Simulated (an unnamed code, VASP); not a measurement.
**YSe2 in VASP and in the unnamed code**

The input INCAR:

```
PREC     = Accurate       # precision mode
ENCUT    = 520            # plane-wave cutoff, eV
EDIFF    = 1E-7           # SCF threshold, eV
ISMEAR   = 0              # smearing method
SIGMA    = 0.01           # smearing width, eV
LREAL    = False          # projectors in reciprocal space
LASPH    = True           # aspherical terms in the spheres
NELM     = 100            # most SCF steps
ALGO     = Normal         # electronic algorithm
ISIF     = 2              # what is computed and relaxed
LWAVE    = False          # write WAVECAR
LCHARG   = False          # write CHGCAR
GGA      = PE             # functional
NBANDS   = 32             # bands
```

The input KPOINTS:

```
Automatic mesh
0
Gamma
  8 8 8
```

POSCAR

```
YSe2
1.0
   -2.0425305599      2.8400859581      6.6755306776
    2.0425305599     -2.8400859581      6.6755306776
    2.0425305599      2.8400859581     -6.6755306776
Y Se
2 4
Direct
    0.8492217985      0.8492217985      0.0000000000
    0.1507782015      0.1507782015      0.0000000000
    0.7065929744      0.2065929744      0.5000000000
    0.2934070256      0.7934070256      0.5000000000
    0.7897068767      0.5000000000      0.2897068767
    0.2102931233      0.5000000000      0.7102931233
```

Input for the unnamed code:

```yaml
crystal:
  lattice:
    - [-2.0425305599, 2.8400859581, 6.6755306776]
    - [2.0425305599, -2.8400859581, 6.6755306776]
    - [2.0425305599, 2.8400859581, -6.6755306776]
  atoms:
    - { symbol: "Y", position: [0.8492217985, 0.8492217985, 0.0] }
    - { symbol: "Y", position: [0.1507782015, 0.1507782015, 0.0] }
    - { symbol: Se, position: [0.7065929744, 0.2065929744, 0.5] }
    - { symbol: Se, position: [0.2934070256, 0.7934070256, 0.5] }
    - { symbol: Se, position: [0.7897068767, 0.5, 0.2897068767] }
    - { symbol: Se, position: [0.2102931233, 0.5, 0.7102931233] }
kpoints:
  mp_grid: { grid: [8, 8, 8] }
  band_path:
    path:
      - [0.0, 0.0, 0.0]
      - [0.5, 0.5, -0.5]
      - [0.2734048328, 0.7265951672, -0.2734048328]
      - [-0.2734048328, 0.2734048328, 0.2734048328]
      - [0.2952513339, -0.2952513339, 0.2952513339]
      - [0.7047486661, 0.2952513339, -0.2952513339]
      - [0.0, 0.5, 0.0]
      - [0.25, 0.25, 0.25]
      - [0.5, 0.0, 0.0]
      - [0.247396, -0.25, 0.25]
      - [0.2362010671, -0.2362010671, 0.2362010671]
    npoints: 1
hamiltonian:
  xc: pbe
scf:
  occupations: { method: fixed }
  n_extra_bands: 5
output:
  forces: true
  stress: true
  eigenvalues: true
```

Alike in both runs: task single point; functional PBE; k mesh 8 × 8 × 8; no spin polarisation.

|  | VASP | unnamed code |
| --- | --- | --- |
| version | VASP 6.6.1 | unnamed code |
| potentials or method | VASP PAW PBE potentials, release 64 (Y_sv, Se) | plane waves, PAW |
| plane-wave cutoff (eV) | 520 | 420 |
| occupations | gaussian, width 0.01 eV | fixed |
| valence electrons in the cell | 46 | 86 |

|  | VASP | unnamed code | unnamed code less VASP |
| --- | --- | --- | --- |
| gap on the k mesh at the Fermi level (eV) | 0.26 | 0.26 | -0.001 |
| pressure (GPa) | 0.6 | 0.6 | -0.05 |
| traceless stress, the component that is largest in VASP (GPa) | 0.54 | 0.49 | -0.053 |
| rms of the force components (eV/Å) | 0.103 | 0.091 | -0.0115 |

Atom by atom the forces differ by 0.012 eV/Å (rms over components). VASP's potentials hold 46 valence electrons a cell and the unnamed code's 86, so a difference there can come from the potentials and not from the codes.

Cost of the runs:

|  | VASP | unnamed code |
| --- | --- | --- |
| wall time | not given | 24 s |
| run on | 1 core | 2 threads |
| processor | Intel Xeon 6975P-C (Granite Rapids) | Arm Neoverse V1 |
| launch command | `mpirun -np 1 vasp_std > vasp.out` | `dft run input.yaml --threads 2 --pin off --max-ram 3686MiB --backend cpu --events-out ev --progress --plain --runs-dir out` |

Each run was timed once on a shared host, so it is rough. A run may also have computed things that aren't shown. The unnamed code was a development build. These times show the scale of the cost.
